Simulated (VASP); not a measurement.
Crystal: ZrB.

```
Zr B
1.0
     3.30629    0.00000    0.00000
     0.00000    3.35484    0.00000
     0.00000    0.00000    2.94334
Zr B
1 1
Direct
  0.00000 0.50000 0.14302
  0.50000 0.00000 0.76847
```

The cell was built from a structure type or drawn by symmetry, and may not be a known phase.

| Quantity | Value |
| --- | --- |
| Program | VASP 6.6.1 |
| Task | relaxation of cell and atoms |
| Functional | PBE |
| Potentials or basis | VASP PAW PBE potentials, release 64 (Zr_sv, B) |
| Cutoff | 600 eV |
| k mesh | 6 × 6 × 6 |
| Occupations | gaussian, width 0.1 eV |
| Spin | no spin polarisation |

At the start: pressure -16.1 GPa; volume 16.32 Å³/atom.

Problem. How do energy, volume and symmetry change on relaxing?

Solution. Over 10 steps the energy falls by 185.9 meV/atom and the volume is 13.75 Å³/atom (-15.8 %); space group P4mm (No. 99, to 0.1 Å) before, P4/mmm (No. 123, to 0.1 Å).

The path:
| step | energy change (eV) | largest force (eV/Å) | pressure (GPa) | volume (Å³) |
| --- | --- | --- | --- | --- |
| 1 | 0.0000 | 0.1316 | -16.12 | 32.65 |
| 2 | -0.1079 | 1.1328 | 18.72 | 25.49 |
| 3 | -0.2522 | 0.6719 | -0.02 | 28.26 |
| 4 | -0.2918 | 0.5586 | 0.24 | 27.95 |
| 5 | -0.3438 | 0.2498 | 3.26 | 27.01 |
| 6 | -0.3669 | 0.0632 | -0.87 | 27.66 |
| 7 | -0.3675 | 0.0348 | -1.53 | 27.78 |
| 8 | -0.3714 | 0.0014 | 0.21 | 27.47 |
| 9 | -0.3714 | 0.0007 | 0.11 | 27.48 |
| 10 | -0.3717 | 0.0018 | 0.05 | 27.49 |

Final structure:
```xyz
2
Lattice="3.1670 0.0000 0.0000 0.0000 3.1727 0.0000 0.0000 0.0000 2.7364" Properties=species:S:1:pos:R:3 pbc="T T T"
Zr    0.0000    1.5864    0.5634
B     1.5835    0.0000    1.9307
```

Caveat: the volume moved by over 15 % at a fixed basis, so the end points are rough.

Timing: the PBE cell relaxation behind this (2 atoms in its input) needed 84 s (wall time) on one MPI rank of AMD EPYC 9R45 (Zen 5). The command was `mpirun -np 1 vasp_std > vasp.out`. The host was shared, so the time is rough.
